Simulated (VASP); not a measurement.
Input of a VASP 6.6.1 run:

The input POSCAR:

```
TlCl
1.0
    3.8388256296      0.0000000000      0.0000000000
    0.0000000000      3.8388256296      0.0000000000
    0.0000000000      0.0000000000      3.8388256296
Tl Cl
1 1
Direct
    0.0000000000      0.0000000000      0.0000000000
    0.5000000000      0.5000000000      0.5000000000
```

File INCAR.step1:

```
  ALGO = Normal
  EDIFF = 1E-8
  ENCUT = 500
  ISMEAR = 0
  LASPH = T
  LCHARG = F
  LMIXTAU = T
  LREAL = F
  LWAVE = T
  METAGGA = R2SCAN
  NELM = 80
  PREC = Accurate
  SIGMA = 0.01
```

INCAR.step2

```
  ALGO = Exact
  EDIFF = 1E-8
  ENCUT = 500
  ISMEAR = 0
  ISTART = 1
  LASPH = T
  LCHARG = F
  LMIXTAU = T
  LOPTICS = T
  LREAL = F
  LWAVE = T
  METAGGA = R2SCAN
  NBANDS = 86
  NELM = 1
  PREC = Accurate
  SIGMA = 0.01
```

INCAR.step3

```
  ALGO = EVGW0
  EDIFF = 1E-8
  ENCUT = 500
  ENCUTGW = 150.0
  ISMEAR = 0
  ISTART = 1
  LASPH = T
  LCHARG = F
  LMIXTAU = T
  LREAL = F
  LWAVE = F
  METAGGA = R2SCAN
  NBANDS = 86
  NBANDSGW = 19
  NELMGW = 1
  NOMEGA = 96
  OMEGAMAX = 20
  PREC = Accurate
  PRECFOCK = Fast
  SIGMA = 0.01
```

Contents of KPOINTS:

```
k-points
0
Gamma
  4 4 4
```

Potentials or basis: VASP PAW PBE potentials, release 64 (Tl_d_GW, Cl_GW).

The run is started by

```bash
$ cat potpaw_PBE.64/Tl_d_GW/POTCAR potpaw_PBE.64/Cl_GW/POTCAR > POTCAR
$ cp INCAR.step1 INCAR
$ mpirun -np 1 vasp_std > vasp.out
$ cp INCAR.step2 INCAR
$ mpirun -np 1 vasp_std > vasp.out
$ cp INCAR.step3 INCAR
$ mpirun -np 1 vasp_std > vasp.out
```

Task: What does it give for the quasiparticle gap?

Result: 3.44 eV.

Task: What does it give for the least direct quasiparticle gap?

Result: 3.44 eV.

Task: Predict the band gap of the starting levels on the mesh.

Result: 2.52 eV.

Task: Predict the least direct gap of the starting levels on the mesh.

Result: 2.52 eV.

Caveat: the k points lie up to 0.41 Å⁻¹ apart; bands, screening cutoff and mesh are small and nothing is extrapolated, so the quasiparticle values aren't converged; spin-orbit coupling is left out, which moves the levels of the heavy elements.

The VASP run behind this (2 atoms in its input) took 4.4 min (wall time) on one MPI rank of AMD EPYC 9R45 (Zen 5). The host was shared, so the time is rough.
